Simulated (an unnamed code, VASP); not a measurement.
# CoCl2O2 in VASP and in the unnamed code

```
Co Cl O
1.0
     3.58087   -3.92695    0.00000
     3.58087    3.92695    0.00000
    -0.42040    0.00000    3.45761
Co Cl O
1 2 2
Direct
  0.00000 0.00000 0.00000
  0.76552 0.76552 0.42794
  0.23448 0.23448 0.57206
  0.79184 0.20816 0.00000
  0.20816 0.79184 0.00000
```

Alike in both runs: task single point; functional PBE; k mesh 4 × 4 × 7; occupations fermi-dirac, width 0.05 eV; collinear spin; fixed moment 1 μB.

```csv
,VASP,unnamed code
version,VASP 6.6.1,unnamed code
potentials or method,"VASP PAW PBE potentials, release 64 (Co, Cl, O)",unnamed-code PAW
plane-wave cutoff (eV),520,420
valence electrons in the cell,35,43
```

VASP gave:

- pressure (GPa): -1.5
- traceless stress, the component that is largest in VASP (GPa): -0.69
- rms of the force components (eV/Å): 0.219
- net moment per atom (μB): 0.20
- size of the moment on the site where the two differ most (μB): 0.80

**Question.** What did the unnamed code give for the same quantities?

**Answer.** Pressure (GPa): -1.4; traceless stress, the component that is largest in VASP (GPa): -1.04; rms of the force components (eV/Å): 0.235; net moment per atom (μB): 0.20; size of the moment on the site where the two differ most (μB): 0.74.

Site moments also hang on the region over which each program counts them. Atom by atom the forces differ by 0.026 eV/Å (rms over components). VASP's potentials hold 35 valence electrons a cell and the unnamed code's 43, so a difference there can come from the potentials and not from the codes.

Time and hardware:

|  | VASP | unnamed code |
| --- | --- | --- |
| wall time | not given | 10 s |
| run on | 1 core | 2 threads |
| processor | Intel Xeon Platinum 8259CL (Skylake/Cascade Lake) | Arm Neoverse V2 |
| launch command | `mpirun -np 1 vasp_std > vasp.out` | `dft run input.yaml --threads 2 --pin off --max-ram 5632MiB --backend cpu --events-out ev --progress --plain --runs-dir out` |

Each run was timed once on a shared host, so it is rough. A run may also have computed things that aren't shown. The unnamed code was a development build. These times show the scale of the cost.
